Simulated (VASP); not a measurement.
A run of VASP 6.6.1 is set up as follows.

File INCAR:

```
  ALGO = Normal
  EDIFF = 1E-7
  EDIFFG = -0.02
  ENCUT = 500
  GGA = PE
  GGA_COMPAT = F
  IBRION = 2
  ISIF = 3
  ISMEAR = -1
  LASPH = T
  LCHARG = F
  LREAL = F
  LWAVE = F
  NELM = 120
  NELMIN = 4
  NSW = 80
  PREC = Accurate
  PSTRESS = 20.0
  SIGMA = 0.01
```

KPOINTS

```
k-points
0
Gamma
  6 6 6
```

File POSCAR:

```
PbS
1.0
    4.1942040000      0.0000000000      0.0000000000
    2.0971020000      3.6322872127      0.0000000000
    2.0971020000      1.2107624042      3.4245532257
Pb S
1 1
Direct
    0.0000000000      0.0000000000      0.0000000000
    0.5000000000      0.5000000000      0.5000000000
```

Potentials or basis: VASP PAW PBE potentials, release 64 (Pb_d, S).

Command:

```bash
$ cat potpaw_PBE.64/Pb_d/POTCAR potpaw_PBE.64/S/POTCAR > POTCAR
$ mpirun -np 1 vasp_std > vasp.out
```

(1) Predict the space group after relaxing (to 0.1 Å).

(2) Predict the band gap on the k mesh.

(3) Predict the relaxed volume.

## Answers

(1) Fm-3m (No. 225).

(2) 0.38 eV.

(3) 26.17 Å³/atom.

Caveat: the cell is relaxed towards a set pressure, so the run minimises the enthalpy, not the energy; spin-orbit coupling is left out, which moves the levels of the heavy elements.

Run time: the PBE cell relaxation behind this (2 atoms in its input) took 18 s of wall time on one MPI rank of Intel Xeon 8259CL. The host was shared with other jobs.
